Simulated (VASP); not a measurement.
# AlCo (P4/mmm) in VASP: single point with PBEsol

Aim: the single point of AlCo with PBEsol.

Program: VASP 6.6.1. These are calculated values, not measurements. Logs are shortened: lines on timing, memory, paths and dates and some standing lists are left out, and cuts for length are marked.

### Step 1. The cell of the first run

Symmetry: P4/mmm, No. 123, tetragonal system. Conventional cell: a = 2.823 Å, b = 2.823 Å, c = 3.105 Å, α = 90.00°, β = 90.00°, γ = 90.00°. Within 3.3 Å of Al (site symmetry 4/mmm) lie 8 Co at 2.53 Å and 6 Al at 2.82 to 3.10 Å. Co (site symmetry 4/mmm) has 8 Al at 2.53 Å and 6 Co at 2.82 to 3.10 Å within 3.3 Å.

### Step 2. Single point, PBEsol (strain +0.1000 x Voigt [1, 0, 0, 0, 0, 0])

The input, INCAR:

```
ALGO     = Fast           # electronic algorithm
EDIFF    = 1E-6           # SCF threshold, eV
ENCUT    = 520            # plane-wave cutoff, eV
GGA      = PS             # functional
ISIF     = 2              # what is computed and relaxed
ISMEAR   = 0              # smearing method
LASPH    = T              # aspherical terms in the spheres
LCHARG   = F              # write CHGCAR
LREAL    = F              # projectors in reciprocal space
LWAVE    = F              # write WAVECAR
NBANDS   = 13             # bands
NELM     = 100            # most SCF steps
PREC     = Accurate       # precision mode
SIGMA    = 0.15           # smearing width, eV
```

The input, KPOINTS:

```
k-points
0
Gamma
  22 22 22
```

The input, POSCAR:

```
AlCo
1.0
    3.1048440893      0.0000000000      0.0000000000
    0.0000000000      2.8225855357      0.0000000000
    0.0000000000      0.0000000000      2.8225855357
Al Co
1 1
Direct
    0.0000000000      0.0000000000      0.0000000000
    0.5000000000      0.5000000000      0.5000000000
```

Potentials or basis: VASP PAW PBE potentials, release 64 (Al, Co).

Run with:

```bash
$ cat potpaw_PBE.64/Al/POTCAR potpaw_PBE.64/Co/POTCAR > POTCAR
$ mpirun -np 1 vasp_std > vasp.out
```

OUTCAR:

```text
EDIFF = 1E-6
   ENCUT = 520
   GGA = PS
   ISIF = 2
   ISMEAR = 0
   LASPH = T
   LREAL = F
   NELM = 100
   PREC = Accurate

 ion  position               nearest neighbor table
   1  0.000  0.000  0.000-   2 2.53   2 2.53   2 2.53   2 2.53   2 2.53   2 2.53   2 2.53   2 2.53

   2  0.500  0.500  0.500-   1 2.53   1 2.53   1 2.53   1 2.53   1 2.53   1 2.53   1 2.53   1 2.53

  LATTYP: Found a simple tetragonal cell.
 ALAT       =     2.8225855357
 C/A-ratio  =     1.1000000000

  Lattice vectors:

 A1 = (   0.0000000000,   2.8225855357,   0.0000000000)
 A2 = (   0.0000000000,   0.0000000000,   2.8225855357)
 A3 = (   3.1048440893,   0.0000000000,   0.0000000000)

Analysis of symmetry for initial positions (statically):
=====================================================================
 Subroutine PRICEL returns:
 Original cell was already a primitive cell.

 Routine SETGRP: Setting up the symmetry group for a
 simple tetragonal supercell.

 Subroutine GETGRP returns: Found 16 space group operations
 (whereof 16 operations were pure point group operations)
 out of a pool of 16 trial point group operations.

The static configuration has the point symmetry D_4h.

Analysis of symmetry for dynamics (positions and initial velocities):
=====================================================================
 Subroutine PRICEL returns:
 Original cell was already a primitive cell.

 Routine SETGRP: Setting up the symmetry group for a
 simple tetragonal supercell.

 Subroutine GETGRP returns: Found 16 space group operations
 (whereof 16 operations were pure point group operations)
 out of a pool of 16 trial point group operations.

The dynamic configuration has the point symmetry D_4h.

 Subroutine INISYM returns: Found 16 space group operations
 (whereof 16 operations are pure point group operations),
 and found     1 'primitive' translations

----------------------------------------------------------------------------------------

                                     Primitive cell

  volume of cell :      24.7363

  direct lattice vectors                    reciprocal lattice vectors
     3.104844089  0.000000000  0.000000000     0.322077364  0.000000000  0.000000000
     0.000000000  2.822585536  0.000000000     0.000000000  0.354285100  0.000000000
     0.000000000  0.000000000  2.822585536     0.000000000  0.000000000  0.354285100

  length of vectors
     3.104844089  2.822585536  2.822585536     0.322077364  0.354285100  0.354285100

  position of ions in fractional coordinates (direct lattice)
     0.000000000  0.000000000  0.000000000
     0.500000000  0.500000000  0.500000000

  ion indices of the primitive-cell ions
   primitive index   ion index
                 1           1
                 2           2

----------------------------------------------------------------------------------------

 KPOINTS: k-points

Automatic generation of k-mesh.
 Grid dimensions read from file:
 generate k-points for:   22   22   22

 Generating k-lattice:

  Cartesian coordinates                     Fractional coordinates (reciprocal lattice)
     0.014639880  0.000000000  0.000000000     0.045454545  0.000000000  0.000000000
     0.000000000  0.016103868  0.000000000     0.000000000  0.045454545  0.000000000
     0.000000000  0.000000000  0.016103868     0.000000000  0.000000000  0.045454545

  Length of vectors
     0.014639880  0.016103868  0.016103868

  Shift w.r.t. Gamma in fractional coordinates (k-lattice)
     0.000000000  0.000000000  0.000000000

 Subroutine IBZKPT returns following result:
 ===========================================

 Found    936 irreducible k-points:

 Following reciprocal coordinates:
            Coordinates               Weight
  0.000000  0.000000  0.000000      1.000000
  0.045455  0.000000  0.000000      2.000000
  0.090909  0.000000  0.000000      2.000000
  0.136364  0.000000  0.000000      2.000000
  0.181818  0.000000  0.000000      2.000000
  0.227273  0.000000  0.000000      2.000000
[... 16 lines left out ...]
  0.454545  0.045455  0.000000      8.000000
  0.500000  0.045455  0.000000      4.000000
 [... further k-points ...]
   k-points           NKPTS =    936   k-points in BZ     NKDIM =    936   number of bands    NBANDS=     13
   number of dos      NEDOS =    301   number of ions     NIONS =      2
   total plane-waves  NPLWV =  13824
   dimension x,y,z NGX =    24 NGY =   24 NGZ =   24
   dimension x,y,z NGXF=    48 NGYF=   48 NGZF=   48
   ions per type =               1   1
   NGX,Y,Z   is equivalent  to a cutoff of  12.85, 14.14, 14.14 a.u.
   NGXF,Y,Z  is equivalent  to a cutoff of  25.70, 28.27, 28.27 a.u.
 SYSTEM =  unknown system
   PREC   = accura    normal or accurate (medium, high low for compatibility)
   ISTART =      0    job   : 0-new  1-cont  2-samecut
   ICHARG =      2    charge: 1-file 2-atom 10-const
   ISPIN  =      1    spin polarized calculation?
   LNONCOLLINEAR =      F non collinear calculations
   LSORBIT =      F    spin-orbit coupling
   LASPH  =      T    aspherical Exc in radial PAW
   ENCUT  =  520.0 eV  38.22 Ry    6.18 a.u.   5.77  5.25  5.25*2*pi/ulx,y,z
   NELM   =    100;   NELMIN=  2; NELMDL= -5     # of ELM steps
   EDIFF  = 0.1E-05   stopping-criterion for ELM
   LREAL  =      F    real-space projection
[... 7 lines left out ...]
   TEBEG  =    0.0;   TEEND  =   0.0 temperature during run
   PSTRESS=    0.0 pullay stress
   NELECT =      12.0000    total number of electrons
   NUPDOWN=      -1.0000    fix difference up-down
   EMIN   =  10.00;   EMAX   =-10.00  energy-range for DOS
   EFERMI =   0.00;   METHOD = LEGACY
   ISMEAR =     0;   SIGMA  =   0.15  broadening in eV -4-tet -1-fermi 0-gaus
   EFERMI_NEDOS =   21; number of points for ismear=-14 and -15
   IALGO  =     68    algorithm
   IMIX   =      4    mixing-type and parameters
     AMIX     =   0.40;   BMIX     =  1.00
     AMIX_MAG =   1.60;   BMIX_MAG =  1.00
  volume/ion in A,a.u.               =      12.37        83.46
  Fermi-wavevector in a.u.,A,eV,Ry     =   1.286344  2.430838 22.513312  1.654682
  Thomas-Fermi vector in A             =   2.418424
   LORBIT       =      0    0 simple, 1 ext, 2 COOP (PROOUT), +10 PAW based schemes
   GGA     = PS    functional components
   LHFCALC =     F    Hartree Fock is set to
   AEXX    =    0.0000 exact exchange contribution
   IVDW    =     0    specifies the selected vdW correction
   LEPSILON=     F    determine dielectric tensor
   LRPA    =     F    only Hartree local field effects (RPA)
 non-spin polarized calculation
 RMM-DIIS sequential band-by-band and
 Gauss-broadening in eV      SIGMA  =   0.15
  energy-cutoff  :      520.00
  volume of cell :       24.74
 maximum number of plane-waves:       688
 NGX is ok and might be reduce to    24
   NGX = 11   NGY = 11   NGZ = 11

 number of electron      11.9999999 magnetization

 Free energy of the ion-electron system (eV)
  ---------------------------------------------------
  ext. energy  EPLUGINS =         0.00000000
  ---------------------------------------------------
  free energy    TOTEN  =       -12.92996788 eV

  energy without entropy =      -12.91787808  energy(sigma->0) =      -12.92392298

 E-fermi :   9.4034     XC(G=0): -12.0616

 val. band max:        9.4029020320   @ k =   0.3636   0.4545   0.4545
 cond. band min:       9.4078193300   @ k =   0.3636   0.0455   0.0000
 fundamental gap:      0.0049172980
 Fermi energy:         9.4034061555

 k-point     1 :       0.0000    0.0000    0.0000
  band No.  band energies     occupation
      1      -1.0493      2.00000
      2       6.8214      2.00000
      3       6.9632      2.00000
      4       8.7902      2.00000
      5       8.7902      2.00000
      6       9.0766      1.99794
      7      13.1658      0.00000
      8      16.3528      0.00000
      9      16.3528      0.00000
     10      17.3809      0.00000
     11      18.3882      0.00000
     12      23.8424      0.00000
     13      29.8180      0.00000

 k-point     2 :       0.0455    0.0000    0.0000
  band No.  band energies     occupation
      1      -1.0164      2.00000
      2       6.8068      2.00000
      3       6.9704      2.00000
      4       8.7775      2.00000
      5       8.7775      2.00000
      6       9.0777      1.99786
      7      12.9082      0.00000
      8      16.3971      0.00000
      9      16.3971      0.00000
     10      17.6759      0.00000
     11      18.3809      0.00000
     12      23.8951      0.00000
     13      29.4080      0.00000

 k-point     3 :       0.0909    0.0000    0.0000
  band No.  band energies     occupation
      1      -0.9178      2.00000
      2       6.7578      2.00000
      3       6.9913      2.00000
      4       8.7409      2.00000
      5       8.7409      2.00000
      6       9.0810      1.99763
      7      12.2996      0.00000
      8      16.5287      0.00000
      9      16.5287      0.00000
     10      18.3592      0.00000
     11      18.3940      0.00000
     12      24.0599      0.00000
     13      28.5581      0.00000
[... 305 lines left out ...]
 k-point    23 :       0.4545    0.0455    0.0000
  band No.  band energies     occupation
      1       2.0407      2.00000
      2       3.4919      2.00000
      3       7.3398      2.00000
      4       8.2295      2.00000
      5       8.2534      2.00000
      6       9.1137      1.99369
      7       9.2528      1.84440
      8      17.7229      0.00000
      9      19.9220      0.00000
     10      20.1160      0.00000
     11      21.2636      0.00000
     12      21.5194      0.00000
     13      23.8331      0.00000

 k-point    24 :       0.5000    0.0455    0.0000
  band No.  band energies     occupation
      1       2.3771      2.00000
      2       3.1261      2.00000
      3       7.3483      2.00000
      4       8.2204      2.00000
      5       8.2435      2.00000
      6       9.1149      1.99347
      7       9.2376      1.88192
      8      17.7420      0.00000
      9      20.2683      0.00000
     10      20.7355      0.00000
     11      20.8497      0.00000
     12      20.8574      0.00000
     13      23.9551      0.00000

 [... further k-points ...]

------------------------ aborting loop because EDIFF is reached ----------------------------------------

  FORCE on cell =-STRESS in cart. coord.  units (eV):
  Direction    XX          YY          ZZ          XY          YZ          ZX
  --------------------------------------------------------------------------------------
  -------------------------------------------------------------------------------------
  Total       -3.0685014     -1.7975062     -1.7975062      0.0000000      0.0000000      0.0000000
  in kB     -198.7480550   -116.4251906   -116.4251906      0.0000000      0.0000000      0.0000000
  external PRESSURE =    -143.8661454 kB  Pullay stress =       0.0000000 kB

 VOLUME and BASIS-vectors are now :
 -----------------------------------------------------------------------------
  energy-cutoff  :      520.00
  volume of cell :       24.74
      direct lattice vectors                 reciprocal lattice vectors
     3.104844089  0.000000000  0.000000000     0.322077364  0.000000000  0.000000000
     0.000000000  2.822585536  0.000000000     0.000000000  0.354285100  0.000000000
     0.000000000  0.000000000  2.822585536     0.000000000  0.000000000  0.354285100

 POSITION                                       TOTAL-FORCE (eV/Angst)
 -----------------------------------------------------------------------------------
      0.00000      0.00000      0.00000         0.000000      0.000000      0.000000
      1.55242      1.41129      1.41129         0.000000      0.000000      0.000000
 -----------------------------------------------------------------------------------
    total drift:                                0.000000     -0.000000     -0.000000

  FREE ENERGIE OF THE ION-ELECTRON SYSTEM (eV)
  ---------------------------------------------------
  free  energy   TOTEN  =       -12.9299678840 eV

  energy  without entropy=      -12.9178780789  energy(sigma->0) =      -12.92392298
```

Run time: 2.8 min. Hardware: 1 thread of Intel Xeon Platinum 8259CL at 2.50GHz (Skylake/Cascade Lake), shared host; peak memory 0.41 GiB.

What came out:

| Quantity | Value |
| --- | --- |
| Free energy | -12.9300 eV |
| Pressure | -14.4 GPa |
| Band gap on the k mesh | zero (bands 6 and 7 overlap by 2.62 eV) |

Stress tensor (GPa, compression positive):
```
-19.87   0.00   0.00
  0.00 -11.64   0.00
  0.00   0.00 -11.64
```

Levels at points of the mesh, in eV from the Fermi level:
| k point | band 3 | band 4 | band 5 | band 6 | band 7 | band 8 | band 9 | band 10 |
| --- | --- | --- | --- | --- | --- | --- | --- | --- |
| (0.00, 0.00, 0.00) | -2.44 | -0.61 | -0.61 | -0.33 | 3.76 | 6.95 | 6.95 | 7.98 |
| (0.50, 0.00, 0.00) | -2.07 | -1.16 | -1.16 | -0.27 | -0.17 | 8.55 | 11.27 | 11.27 |
| (0.00, 0.50, 0.00) | -1.93 | -1.76 | -1.13 | -0.48 | 0.59 | 8.26 | 8.58 | 9.87 |
| (0.50, 0.50, 0.00) | -2.69 | -2.26 | -1.01 | -0.95 | -0.18 | 2.23 | 3.04 | 13.03 |
| (0.00, 0.50, 0.50) | -1.93 | -1.93 | -1.43 | -1.43 | 0.15 | 2.96 | 3.83 | 10.87 |
| (0.50, 0.50, 0.50) | -3.39 | -0.15 | 0.16 | 2.40 | 2.69 | 2.69 | 3.77 | 4.85 |

Caveat: the cell differs from its parent crystal (strain +0.1000 x Voigt [1, 0, 0, 0, 0, 0]); the cell stands under tension; the PAW data sets were made with another functional, which shifts forces and pressure a little; the run has no spin polarisation.
